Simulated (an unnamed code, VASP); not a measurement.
# AgCl: VASP beside the unnamed code

INCAR

```
SYSTEM = AgCl
PREC = Accurate ; ENCUT = 520
EDIFF = 1E-6 ; ISMEAR = -1
SIGMA = 0.05 ; LREAL = .FALSE.
LASPH = .TRUE. ; NELM = 100
ALGO = Normal ; ISIF = 2
LWAVE = .FALSE. ; LCHARG = .FALSE.
GGA = PE ; NBANDS = 26
```

File KPOINTS:

```
Automatic mesh
0
G
  8 8 7
  0 0 0
```

Contents of POSCAR:

```
AgCl
1.0
    1.8709097030     -5.5565952358      0.0000000000
    1.8709097030      5.5565952358      0.0000000000
    0.0000000000      0.0000000000      3.9240373500
Ag Cl
2 2
Direct
    0.6034446000      0.3965554000      0.2500000000
    0.3965554000      0.6034446000      0.7500000000
    0.1345512700      0.8654487300      0.7500000000
    0.8654487300      0.1345512700      0.2500000000
```

input.yaml

```yaml
crystal:
  lattice:
    - [1.870909703, -5.5565952358, 0.0]
    - [1.870909703, 5.5565952358, 0.0]
    - [0.0, 0.0, 3.92403735]
  atoms:
    - { symbol: Ag, position: [0.6034446, 0.3965554, 0.25] }
    - { symbol: Ag, position: [0.3965554, 0.6034446, 0.75] }
    - { symbol: Cl, position: [0.13455127, 0.86544873, 0.75] }
    - { symbol: Cl, position: [0.86544873, 0.13455127, 0.25] }
hamiltonian:
  xc: pbe
  pseudopotentials: { kind: paw }
kpoints:
  mp_grid: { grid: [8, 8, 7] }
scf:
  occupations: { method: fermi_dirac, width: 0.05 }
output:
  forces: true
  stress: true
  eigenvalues: true
  write_density: true
  write_potential: true
  elf: true
  volumetric_format: npy
```

Alike in both runs: task single point; functional PBE; k mesh 8 × 8 × 7; occupations fermi-dirac, width 0.05 eV; no spin polarisation.

|  | VASP | unnamed code |
| --- | --- | --- |
| version | VASP 6.6.1 | unnamed code |
| potentials or method | VASP PAW PBE potentials, release 64 (Ag, Cl) | unnamed-code PAW |
| plane-wave cutoff (eV) | 520 | 420 |
| valence electrons in the cell | 36 | 52 |

```tsv
	VASP	unnamed code	unnamed code less VASP
gap on the k mesh at the Fermi level (eV)	0.46	0.46	0.000
least direct gap on the mesh (eV)	1.96	1.96	-0.001
pressure (GPa)	1.6	1.7	+0.14
traceless stress, the component that is largest in VASP (GPa)	0.11	0.07	-0.046
rms of the force components (eV/Å)	0.006	0.006	+0.0003
```

Atom by atom the forces differ by 0.002 eV/Å (rms over components). VASP's potentials hold 36 valence electrons a cell and the unnamed code's 52, so a difference there can come from the potentials and not from the codes.

Noted on the unnamed code's run: odd divisions of the mesh miss points on the zone boundary, where band edges often lie, so the gap on the mesh can be too wide.

Run times:

- unnamed code: 5.4 s of wall time on 2 threads of an Arm Neoverse V2, started by `dft run input.yaml --threads 2 --pin off --max-ram 5120MiB --backend cpu --events-out ev --progress --plain --runs-dir out`.

Each time is that of a single run on a shared host, so it is rough. A time includes anything else that the run computed. The unnamed code was a development build. These times show the scale of the cost.
